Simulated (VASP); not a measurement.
# Ge2Sb2Te5 (P-3m1) in VASP: single point with PBE+D3(BJ)

Aim: the single point of Ge2Sb2Te5 with PBE+D3(BJ).

All numbers are computed with VASP 6.6.1; they aren't measurements. Logs are shortened: lines on timing, memory, paths and dates and some standing lists are left out, and cuts for length are marked.

## (1) The cell of the first run

The structure is trigonal, space group P-3m1 (No. 164). Conventional cell: a = 4.232 Å, b = 4.232 Å, c = 16.850 Å, α = 90.00°, β = 90.00°, γ = 120.00°. Te (site symmetry -3m) has 6 Ge at 2.98 Å within 3.9 Å. Within 3.9 Å of Te (site symmetry 3m) lie 3 Ge at 2.95 Å and 3 Sb at 3.16 Å. Te (site symmetry 3m) has 3 Sb at 2.99 Å and 3 Te at 3.61 Å within 3.9 Å. Within 3.9 Å of Ge (site symmetry 3m) lie 6 Te at 2.95 to 2.98 Å. Sb (site symmetry 3m) has 6 Te at 2.99 to 3.16 Å within 3.9 Å.

## (2) Single point, PBE+D3(BJ)

File INCAR:

```
  PREC = Accurate
  ENCUT = 500
  EDIFF = 1E-6
  ISMEAR = 0
  SIGMA = 0.02
  LREAL = False
  LASPH = True
  NELM = 120
  ALGO = Normal
  ISIF = 2
  LWAVE = False
  LCHARG = True
  GGA = PE
  IVDW = 12
  LELF = True
  LVHAR = True
  NBANDS = 44
  GGA_COMPAT = False
```

File KPOINTS:

```
regular mesh
0
Gamma
  10 10 2
```

File POSCAR:

```
Ge2Sb2Te5
1.0
    4.2317513697      0.0000000000      0.0000000000
   -2.1158756849      3.6648041887      0.0000000000
    0.0000000000      0.0000000000     16.8500268912
Te Ge Sb
5 2 2
Direct
    0.0000000000      0.0000000000      0.0000000000
    0.3333333333      0.6666666667      0.1994406414
    0.6666666667      0.3333333333      0.8005593586
    0.6666666667      0.3333333333      0.4209457647
    0.3333333333      0.6666666667      0.5790542353
    0.6666666667      0.3333333333      0.1008348909
    0.3333333333      0.6666666667      0.8991651091
    0.0000000000      0.0000000000      0.3183730560
    0.0000000000      0.0000000000      0.6816269440
```

Potentials or basis: VASP PAW PBE potentials, release 64 (Te, Ge_d, Sb).

Launch:

```
> cat potpaw_PBE.64/Te/POTCAR potpaw_PBE.64/Ge_d/POTCAR potpaw_PBE.64/Sb/POTCAR > POTCAR
> mpirun -np 1 vasp_std > vasp.out
```

OUTCAR:

```text
PREC = Accurate
   ENCUT = 500
   EDIFF = 1E-6
   ISMEAR = 0
   LREAL = False
   LASPH = True
   NELM = 120
   ISIF = 2
   GGA = PE
   IVDW = 12
 IVDW          = 12

 ion  position               nearest neighbor table
   1  0.000  0.000  0.000-   6 2.98   7 2.98   6 2.98   7 2.98   6 2.98   7 2.98
   2  0.333  0.667  0.199-   6 2.95   6 2.95   6 2.95   8 3.16   8 3.16   8 3.16
   3  0.667  0.333  0.801-   7 2.95   7 2.95   7 2.95   9 3.16   9 3.16   9 3.16
   4  0.667  0.333  0.421-   8 2.99   8 2.99   8 2.99   5 3.61   5 3.61   5 3.61
   5  0.333  0.667  0.579-   9 2.99   9 2.99   9 2.99   4 3.61   4 3.61   4 3.61
   6  0.667  0.333  0.101-   2 2.95   2 2.95   2 2.95   1 2.98   1 2.98   1 2.98
   7  0.333  0.667  0.899-   3 2.95   3 2.95   3 2.95   1 2.98   1 2.98   1 2.98
   8  0.000  0.000  0.318-   4 2.99   4 2.99   4 2.99   2 3.16   2 3.16   2 3.16
   9  0.000  0.000  0.682-   5 2.99   5 2.99   5 2.99   3 3.16   3 3.16   3 3.16

  LATTYP: Found a hexagonal cell.
 ALAT       =     4.2317513697
 C/A-ratio  =     3.9818092839

  Lattice vectors:

 A1 = (   4.2317513697,   0.0000000000,   0.0000000000)
 A2 = (  -2.1158756849,   3.6648041887,   0.0000000000)
 A3 = (   0.0000000000,   0.0000000000,  16.8500268912)

Analysis of symmetry for initial positions (statically):
=====================================================================
 Subroutine PRICEL returns:
 Original cell was already a primitive cell.

 Routine SETGRP: Setting up the symmetry group for a
 hexagonal supercell.

 Subroutine GETGRP returns: Found 12 space group operations
 (whereof 12 operations were pure point group operations)
 out of a pool of 24 trial point group operations.

The static configuration has the point symmetry D_3d.

Analysis of symmetry for dynamics (positions and initial velocities):
=====================================================================
 Subroutine PRICEL returns:
 Original cell was already a primitive cell.

 Routine SETGRP: Setting up the symmetry group for a
 hexagonal supercell.

 Subroutine GETGRP returns: Found 12 space group operations
 (whereof 12 operations were pure point group operations)
 out of a pool of 24 trial point group operations.

The dynamic configuration has the point symmetry D_3d.

 Subroutine INISYM returns: Found 12 space group operations
 (whereof 12 operations are pure point group operations),
 and found     1 'primitive' translations

----------------------------------------------------------------------------------------

                                     Primitive cell

  volume of cell :     261.3193

  direct lattice vectors                    reciprocal lattice vectors
     4.231751370  0.000000000  0.000000000     0.236308779  0.136432937  0.000000000
    -2.115875685  3.664804189  0.000000000     0.000000000  0.272865875  0.000000000
     0.000000000  0.000000000 16.850026891     0.000000000  0.000000000  0.059347086

  length of vectors
     4.231751370  4.231751370 16.850026891     0.272865875  0.272865875  0.059347086

  position of ions in fractional coordinates (direct lattice)
     0.000000000  0.000000000  0.000000000
     0.333333333  0.666666667  0.199440641
     0.666666667  0.333333333  0.800559359
     0.666666667  0.333333333  0.420945765
     0.333333333  0.666666667  0.579054235
     0.666666667  0.333333333  0.100834891
     0.333333333  0.666666667  0.899165109
     0.000000000  0.000000000  0.318373056
     0.000000000  0.000000000  0.681626944

  ion indices of the primitive-cell ions
   primitive index   ion index
                 1           1
                 2           2
                 3           3
                 4           4
                 5           5
                 6           6
                 7           7
                 8           8
                 9           9

----------------------------------------------------------------------------------------

 KPOINTS: regular mesh

Automatic generation of k-mesh.
 Grid dimensions read from file:
 generate k-points for:   10   10    2

 Generating k-lattice:

  Cartesian coordinates                     Fractional coordinates (reciprocal lattice)
     0.023630878  0.013643294  0.000000000     0.100000000  0.000000000  0.000000000
     0.000000000  0.027286587  0.000000000     0.000000000  0.100000000  0.000000000
     0.000000000  0.000000000  0.029673543     0.000000000  0.000000000  0.500000000

  Length of vectors
     0.027286587  0.027286587  0.029673543

  Shift w.r.t. Gamma in fractional coordinates (k-lattice)
     0.000000000  0.000000000  0.000000000

 Subroutine IBZKPT returns following result:
 ===========================================

 Found     28 irreducible k-points:

 Following reciprocal coordinates:
            Coordinates               Weight
  0.000000  0.000000  0.000000      1.000000
  0.100000 -0.000000  0.000000      6.000000
  0.200000 -0.000000  0.000000      6.000000
  0.300000  0.000000  0.000000      6.000000
  0.400000  0.000000  0.000000      6.000000
  0.500000  0.000000  0.000000      3.000000
[... 16 lines left out ...]
  0.300000  0.100000  0.500000     12.000000
  0.400000  0.100000  0.500000     12.000000
 [... further k-points ...]
   k-points           NKPTS =     28   k-points in BZ     NKDIM =     28   number of bands    NBANDS=     44
   number of dos      NEDOS =    301   number of ions     NIONS =      9
   total plane-waves  NPLWV = 129024
   dimension x,y,z NGX =    32 NGY =   32 NGZ =  126
   dimension x,y,z NGXF=    64 NGYF=   64 NGZF=  252
   ions per type =               5   2   2
   NGX,Y,Z   is equivalent  to a cutoff of  12.57, 12.57, 12.43 a.u.
   NGXF,Y,Z  is equivalent  to a cutoff of  25.14, 25.14, 24.86 a.u.
 SYSTEM =  unknown system
   PREC   = accura    normal or accurate (medium, high low for compatibility)
   ISTART =      0    job   : 0-new  1-cont  2-samecut
   ICHARG =      2    charge: 1-file 2-atom 10-const
   ISPIN  =      1    spin polarized calculation?
   LNONCOLLINEAR =      F non collinear calculations
   LSORBIT =      F    spin-orbit coupling
   LASPH  =      T    aspherical Exc in radial PAW
   ENCUT  =  500.0 eV  36.75 Ry    6.06 a.u.   7.72  7.72 30.72*2*pi/ulx,y,z
   NELM   =    120;   NELMIN=  2; NELMDL= -5     # of ELM steps
   EDIFF  = 0.1E-05   stopping-criterion for ELM
   LREAL  =      F    real-space projection
   EDIFFG = 0.1E-04   stopping-criterion for IOM
   NSW    =      0    number of steps for IOM
   IBRION =     -1    ionic relax: 0-MD 1-quasi-New 2-CG
   NFREE  =      0    steps in history (QN), initial steepest desc. (CG)
   ISIF   =      2    stress and relaxation
   ISYM   =      2    0-nonsym 1-usesym 2-fastsym
   POTIM  = 0.5000    time-step for ionic-motion
   TEBEG  =    0.0;   TEEND  =   0.0 temperature during run
   PSTRESS=    0.0 pullay stress
   NELECT =      68.0000    total number of electrons
   NUPDOWN=      -1.0000    fix difference up-down
   EMIN   =  10.00;   EMAX   =-10.00  energy-range for DOS
   EFERMI =   0.00;   METHOD = LEGACY
   ISMEAR =     0;   SIGMA  =   0.02  broadening in eV -4-tet -1-fermi 0-gaus
   EFERMI_NEDOS =   21; number of points for ismear=-14 and -15
   IALGO  =     38    algorithm
   IMIX   =      4    mixing-type and parameters
     AMIX     =   0.40;   BMIX     =  1.00
     AMIX_MAG =   1.60;   BMIX_MAG =  1.00
  volume/ion in A,a.u.               =      29.04       195.94
  Fermi-wavevector in a.u.,A,eV,Ry     =   1.045171  1.975087 14.862761  1.092382
  Thomas-Fermi vector in A             =   2.179955
   LORBIT       =      0    0 simple, 1 ext, 2 COOP (PROOUT), +10 PAW based schemes
   GGA     = PE    functional components
   LHFCALC =     F    Hartree Fock is set to
   AEXX    =    0.0000 exact exchange contribution
   IVDW    =    12    specifies the selected vdW correction
   LEPSILON=     F    determine dielectric tensor
   LRPA    =     F    only Hartree local field effects (RPA)
 non-spin polarized calculation
 Gauss-broadening in eV      SIGMA  =   0.02
  energy-cutoff  :      500.00
  volume of cell :      261.32
 maximum number of plane-waves:      6670
 NGX is ok and might be reduce to    32

 number of electron      67.9999996 magnetization

 Free energy of the ion-electron system (eV)
  ---------------------------------------------------
  ext. energy  EPLUGINS =         0.00000000
  ---------------------------------------------------
  free energy    TOTEN  =       -33.87484268 eV

  energy without entropy =      -33.87484254  energy(sigma->0) =      -33.87484261

 E-fermi :   6.9175     XC(G=0):  -9.6239

 val. band max:        6.8658055162   @ k =   0.0000   0.0000   0.0000
 cond. band min:       6.9716919434   @ k =   0.0000   0.0000   0.0000
 fundamental gap:      0.1058864272
 Fermi energy:         6.9175178048

 k-point     1 :       0.0000    0.0000    0.0000
  band No.  band energies     occupation
      1     -18.1970      2.00000
      2     -18.1970      2.00000
      3     -18.1960      2.00000
      4     -18.1960      2.00000
      5     -18.1903      2.00000
      6     -18.1901      2.00000
[... 36 lines left out ...]
     43       8.4713      0.00000
     44       9.5391      0.00000

 k-point     2 :       0.1000   -0.0000    0.0000
  band No.  band energies     occupation
      1     -18.1973      2.00000
      2     -18.1969      2.00000
      3     -18.1962      2.00000
      4     -18.1959      2.00000
      5     -18.1902      2.00000
      6     -18.1901      2.00000
[... 36 lines left out ...]
     43       8.8091      0.00000
     44       9.6719      0.00000

 k-point     3 :       0.2000   -0.0000    0.0000
  band No.  band energies     occupation
      1     -18.1982      2.00000
      2     -18.1968      2.00000
      3     -18.1967      2.00000
      4     -18.1956      2.00000
      5     -18.1903      2.00000
      6     -18.1897      2.00000
[... 976 lines left out ...]
     43       9.9543      0.00000
     44      10.5237      0.00000

 k-point    24 :       0.4000    0.1000    0.5000
  band No.  band energies     occupation
      1     -18.2001      2.00000
      2     -18.1981      2.00000
      3     -18.1968      2.00000
      4     -18.1951      2.00000
      5     -18.1906      2.00000
      6     -18.1892      2.00000
[... 36 lines left out ...]
     43      10.2409      0.00000
     44      10.4980      0.00000

 [... further k-points ...]

------------------------ aborting loop because EDIFF is reached ----------------------------------------

 Edisp (eV)   -3.89314

 E8    (eV) :    -1.7873

  FORCE on cell =-STRESS in cart. coord.  units (eV):
  Direction    XX          YY          ZZ          XY          YZ          ZX
  --------------------------------------------------------------------------------------
  -------------------------------------------------------------------------------------
  Total      -0.13713    -0.13713    -0.11144     0.00000    -0.00000     0.00000
  in kB      -0.84074    -0.84074    -0.68328     0.00000    -0.00000     0.00000
  external pressure =       -0.79 kB  Pullay stress =        0.00 kB

 VOLUME and BASIS-vectors are now :
 -----------------------------------------------------------------------------
  energy-cutoff  :      500.00
  volume of cell :      261.32
      direct lattice vectors                 reciprocal lattice vectors
     4.231751370  0.000000000  0.000000000     0.236308779  0.136432937  0.000000000
    -2.115875685  3.664804189  0.000000000     0.000000000  0.272865875  0.000000000
     0.000000000  0.000000000 16.850026891     0.000000000  0.000000000  0.059347086

 POSITION                                       TOTAL-FORCE (eV/Angst)
 -----------------------------------------------------------------------------------
      0.00000      0.00000      0.00000         0.000000      0.000000      0.000000
     -0.00000      2.44320      3.36058         0.000000      0.000000      0.011507
      2.11588      1.22160     13.48945         0.000000      0.000000     -0.011507
      2.11588      1.22160      7.09295         0.000000      0.000000      0.019637
     -0.00000      2.44320      9.75708        -0.000000     -0.000000     -0.019637
      2.11588      1.22160      1.69907         0.000000     -0.000000      0.001511
     -0.00000      2.44320     15.15096        -0.000000      0.000000     -0.001511
      0.00000      0.00000      5.36459         0.000000      0.000000     -0.024580
      0.00000      0.00000     11.48543         0.000000      0.000000      0.024580
 -----------------------------------------------------------------------------------
    total drift:                               -0.000000      0.000000      0.000000

  FREE ENERGIE OF THE ION-ELECTRON SYSTEM (eV)
  ---------------------------------------------------
  free  energy   TOTEN  =       -37.7679829574 eV

  energy  without entropy=      -37.7679828135  energy(sigma->0) =      -37.76798289
```

Run time: 9.7 min. Hardware: 1 thread of Oxide Virtual Turin-like, shared host; peak memory 0.48 GiB.

What came out:

```
Free energy                : -37.7680 eV
Pressure                   : -0.1 GPa
Largest force              : 0.025 eV/Å
Band gap on the k mesh     : 0.11 eV
Dispersion energy per atom : -0.433 eV
```

Forces in eV/Å, atoms in the order of the input:
```
Te   0.000  0.000  0.000
Te   0.000  0.000  0.012
Te   0.000  0.000 -0.012
Te   0.000  0.000  0.020
Te   0.000  0.000 -0.020
Ge   0.000  0.000  0.002
Ge   0.000  0.000 -0.002
Sb   0.000  0.000 -0.025
Sb   0.000  0.000  0.025
```

Caveat: spin-orbit coupling is left out, which moves the levels of the heavy elements.
